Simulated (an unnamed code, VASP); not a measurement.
**One calculation of BiTe, two programs**

Contents of POSCAR:

```
BiTe
1.0
    4.5725400085      0.0000000000      0.0000000000
    0.0000000000      6.4665480945      0.0000000000
    0.0000000000      0.0000000000     24.1450800170
Bi Te
5 5
Direct
    0.5000000000      0.5000000000      0.3106222880
    0.0000000000      0.0000000000      0.4053111440
    0.5000000000      0.5000000000      0.5000000000
    0.0000000000      0.0000000000      0.5946888560
    0.5000000000      0.5000000000      0.6893777120
    0.5000000000      0.0000000000      0.3106222880
    0.0000000000      0.5000000000      0.4053111440
    0.5000000000      0.0000000000      0.5000000000
    0.0000000000      0.5000000000      0.5946888560
    0.5000000000      0.0000000000      0.6893777120
```

The input INCAR.step1:

```
SYSTEM = BiTe
PREC = Accurate ; ENCUT = 520
ISMEAR = 0 ; SIGMA = 0.1
LREAL = .False. ; LASPH = .True.
NELM = 60 ; LDIPOL = .True.
IDIPOL = 3 ; DIPOL = 0.5 0.5 0.500
NBANDS = 64 ; GGA = PE
ALGO = Normal ; EDIFF = 1E-4
LWAVE = .True. ; LCHARG = .False.
KPAR = 4
```

File INCAR.step2:

```
SYSTEM = BiTe
PREC = Accurate ; ENCUT = 520
EDIFF = 1E-6 ; ISMEAR = 0
SIGMA = 0.1 ; LREAL = .False.
LASPH = .True. ; NELM = 60
ALGO = Normal ; ISIF = 2
LWAVE = .False. ; LCHARG = .False.
LDIPOL = .True. ; IDIPOL = 3
DIPOL = 0.5 0.5 0.500 ; METAGGA = R2SCAN
LMIXTAU = .True. ; NBANDS = 64
ISTART = 1 ; KPAR = 4
```

The input KPOINTS:

```
Automatic mesh
0
Gamma
  8 6 1
  0 0 0
```

Input for the unnamed code:

```yaml
crystal:
  lattice:
    - [4.5725400085, 0.0, 0.0]
    - [0.0, 6.4665480945, 0.0]
    - [0.0, 0.0, 24.145080017]
  atoms:
    - { symbol: Bi, position: [0.5, 0.5, 0.310622288] }
    - { symbol: Te, position: [0.5, 0.0, 0.310622288] }
    - { symbol: Bi, position: [0.0, 0.0, 0.405311144] }
    - { symbol: Te, position: [0.0, 0.5, 0.405311144] }
    - { symbol: Bi, position: [0.5, 0.5, 0.5] }
    - { symbol: Te, position: [0.5, 0.0, 0.5] }
    - { symbol: Bi, position: [0.0, 0.0, 0.594688856] }
    - { symbol: Te, position: [0.0, 0.5, 0.594688856] }
    - { symbol: Bi, position: [0.5, 0.5, 0.689377712] }
    - { symbol: Te, position: [0.5, 0.0, 0.689377712] }
basis:
  ecutwfc: 500
kpoints:
  mp_grid: { grid: [8, 6, 1] }
hamiltonian:
  xc: r2scan
scf:
  occupations: { method: gaussian, width: 0.1 }
output:
  forces: true
  stress: true
  eigenvalues: true
  write_density: true
  write_potential: true
  elf: true
  volumetric_format: npy
efield:
  axis: 3
  dipole_correction: true
  ramp_width: 0.04
```

Alike in both runs: task single point; functional r2SCAN; k mesh 8 × 6 × 1; occupations gaussian, width 0.1 eV; no spin polarisation.

|  | VASP | unnamed code |
| --- | --- | --- |
| version | VASP 6.6.1 | unnamed code |
| potentials or method | VASP PAW PBE potentials, release 64 (Bi_d, Te) | scalar-relativistic, plane waves, PAW |
| plane-wave cutoff (eV) | 520 | 500 |
| valence electrons in the cell | 105 | 155 |

|  | VASP | unnamed code | unnamed code less VASP |
| --- | --- | --- | --- |
| gap on the k mesh at the Fermi level (eV) | none | none | - |
| rms of the force components (eV/Å) | 0.320 | 0.321 | +0.0008 |

VASP's potentials were made for PBE, not for r2SCAN. A gap of «none» marks a metal or a gap that the smearing closes. The functional is the same, so the differences come from potentials, cutoffs and numerics. VASP's potentials hold 105 valence electrons a cell and the unnamed code's 155, so a difference there can come from the potentials and not from the codes. The unnamed code's warnings: xc potential rough in thin density.

Spin-orbit coupling is off throughout.

Run times:

- unnamed code: 86 s of wall time on 2 threads of an Intel Xeon 6975P-C (Granite Rapids), started by `dft run input.yaml --threads 2 --pin off --max-ram 5120MiB --backend cpu --events-out ev --progress --plain --runs-dir out`.

Each run was timed once on a host shared with other jobs, which can slow it. A time includes anything else that the run computed. The unnamed code was a development build. These times show the scale of the cost.
